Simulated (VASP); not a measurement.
Write the native input for VASP 6.6.1 that does the following.

```
Task                   : single point
Functional             : PBE
Potentials or basis    : VASP PAW PBE potentials, release 64 (Cd, Te)
Cutoff                 : 500 eV
k mesh                 : 5 × 5 × 5
Occupations            : gaussian, width 0.2 eV
Spin                   : no spin polarisation
Dipole correction      : no
Further INCAR settings : ALGO = Normal; EDIFF = 1e-06; NBANDS = 22
```

The structure of Cd2Te lies in POSCAR:

```
Cd2Te
1.0
    0.0000000000      3.6194104201      3.6194104201
    3.6194104201      0.0000000000      3.6194104201
    3.6194104201      3.6194104201      0.0000000000
Cd Te
2 1
Direct
    0.7500000000      0.7500000000      0.7500000000
    0.2500000000      0.2500000000      0.2500000000
    0.0000000000      0.0000000000      0.0000000000
```

These files were run (other wordings do the same):

INCAR

```
  PREC = Accurate
  ENCUT = 500
  EDIFF = 1E-6
  ISMEAR = 0
  SIGMA = 0.2
  LREAL = False
  LASPH = True
  NELM = 120
  ALGO = Normal
  ISIF = 2
  LWAVE = False
  LCHARG = False
  GGA = PE
  NBANDS = 22
  GGA_COMPAT = False
```

KPOINTS

```
regular mesh
0
Gamma
  5 5 5
```

Potentials or basis: VASP PAW PBE potentials, release 64 (Cd, Te).

Launch:

```console
$ cat potpaw_PBE.64/Cd/POTCAR potpaw_PBE.64/Te/POTCAR > POTCAR
$ mpirun -np 1 vasp_std > vasp.out
```

It gave:

```yaml
Pressure: 0.8 GPa
Band_gap_on_the_k_mesh: zero (bands 15 and 16 overlap by 0.66 eV)
```

Caveat: semilocal functionals underestimate gaps, and a narrow one can read as zero; spin-orbit coupling is left out, which moves the levels of the heavy elements.

Wall time 17 s on 1 thread of Intel Xeon 8481C, with other jobs on the host, peak memory 0.24 GiB.
